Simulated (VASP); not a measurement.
Set up this calculation in VASP 6.6.1, as the native input.

| Property | Result |
| --- | --- |
| Task | single point |
| Functional | PBE |
| Potentials or basis | VASP PAW PBE potentials, release 64 (Zn, Se) |
| Cutoff | 500 eV |
| k mesh | 4 × 4 × 4 |
| Occupations | gaussian, width 0.2 eV |
| Spin | no spin polarisation |
| Dipole correction | no |
| Further INCAR settings | ALGO = Normal; EDIFF = 1e-06; NBANDS = 26 |

The structure of ZnSe4 lies in POSCAR:

```
ZnSe4
1.0
   -3.0771774957      3.0771774957      3.0771774957
    3.0771774957     -3.0771774957      3.0771774957
    3.0771774957      3.0771774957     -3.0771774957
Zn Se
1 4
Direct
    0.0000000000      0.0000000000      0.0000000000
    0.5017759511      0.5017759511      0.5017759511
    0.0000000000      0.0000000000      0.4982240489
    0.0000000000      0.4982240489      0.0000000000
    0.4982240489      0.0000000000      0.0000000000
```

The cell was generated, and may not be a known phase.

One way to write it, as run:

INCAR

```
SYSTEM = ZnSe4
ALGO = Normal
EDIFF = 1E-6
ENCUT = 500
GGA = PE
GGA_COMPAT = .FALSE.
ISIF = 2
ISMEAR = 0
LASPH = .TRUE.
LCHARG = .FALSE.
LREAL = .FALSE.
LWAVE = .FALSE.
NBANDS = 26
NELM = 120
PREC = Accurate
SIGMA = 0.2
```

KPOINTS

```
k-points
0
G
  4 4 4
  0 0 0
```

Potentials or basis: VASP PAW PBE potentials, release 64 (Zn, Se).

Run with:

```console
$ cat potpaw_PBE.64/Zn/POTCAR potpaw_PBE.64/Se/POTCAR > POTCAR
$ mpirun -np 1 vasp_std > vasp.out
```

It gave:

- Pressure: -0.1 GPa
- Largest force: 0.032 eV/Å
- Band gap on the k mesh: zero (bands 18 and 19 overlap by 3.11 eV)

Caveat: the k points lie up to 0.36 Å⁻¹ apart, too coarse for converged energies and pressures of a metal.

It took 23 s on 1 thread of Intel(R) Xeon(R) Processor (Emerald Rapids), with other jobs on the host, peak memory 0.24 GiB.
